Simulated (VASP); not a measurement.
FeCo3:

```
CELL_PARAMETERS angstrom
2.46601 0.00000 0.00000
0.00000 2.46601 0.00000
0.00000 0.00000 7.06346
ATOMIC_POSITIONS crystal
Fe 0.00000 0.00000 0.00000
Co 0.50000 0.50000 0.74540
Co 0.00000 0.00000 0.50000
Co 0.50000 0.50000 0.25460
```

```yaml
Program: VASP 6.6.1
Task: relaxation of cell and atoms
Functional: PBEsol
Potentials_or_basis: VASP PAW PBE potentials, release 64 (Fe, Co)
Cutoff: 600 eV
k_mesh: 16 × 16 × 6
Occupations: gaussian, width 0.1 eV
Spin: no spin polarisation
```

At the start: pressure -21.1 GPa; volume 10.74 Å³/atom.

Q: Where does the relaxation end?

A: Over 9 steps the energy falls by 73.7 meV/atom and the volume is 9.83 Å³/atom (-8.4 %); space group P4/mmm (No. 123, to 0.1 Å) before and after.

Step by step:
```csv
step,energy change (eV),largest force (eV/Å),pressure (GPa),volume (Å³)
1,0.0000,0.6042,-21.08,42.95
2,0.3798,0.2718,49.47,34.76
3,-0.2370,0.5649,-1.16,39.52
4,-0.2737,0.5654,0.11,39.32
5,-0.2738,0.5627,0.81,39.23
6,-0.2927,0.1635,0.71,39.24
7,-0.2944,0.0023,0.69,39.25
8,-0.2942,0.0046,-1.06,39.48
9,-0.2946,0.0010,0.00,39.34
```

Final structure:
```cif
data_structure
_symmetry_space_group_name_H-M 'P 1'
_symmetry_Int_Tables_number 1
_cell_length_a 2.4017
_cell_length_b 2.4017
_cell_length_c 6.8197
_cell_angle_alpha 90.000
_cell_angle_beta 90.000
_cell_angle_gamma 90.000
_cell_volume 39.34
loop_
_atom_site_label
_atom_site_type_symbol
_atom_site_fract_x
_atom_site_fract_y
_atom_site_fract_z
_atom_site_occupancy
Fe1 Fe 0.00000 0.00000 0.00000 1
Co1 Co 0.50000 0.50000 0.75216 1
Co2 Co 0.00000 0.00000 0.50000 1
Co3 Co 0.50000 0.50000 0.24784 1
```

Caveat: the highest band is partly filled, so the run has too few bands; the PAW data sets were made with another functional, which shifts forces and pressure a little; the run has no spin polarisation.

The PBEsol cell relaxation behind this (4 atoms in its input) took 15 min of wall time on one MPI rank of AMD EPYC 9R45 (Zen 5). The command was `mpirun -np 1 vasp_std > vasp.out`. The host was shared with other jobs, which can slow a run.
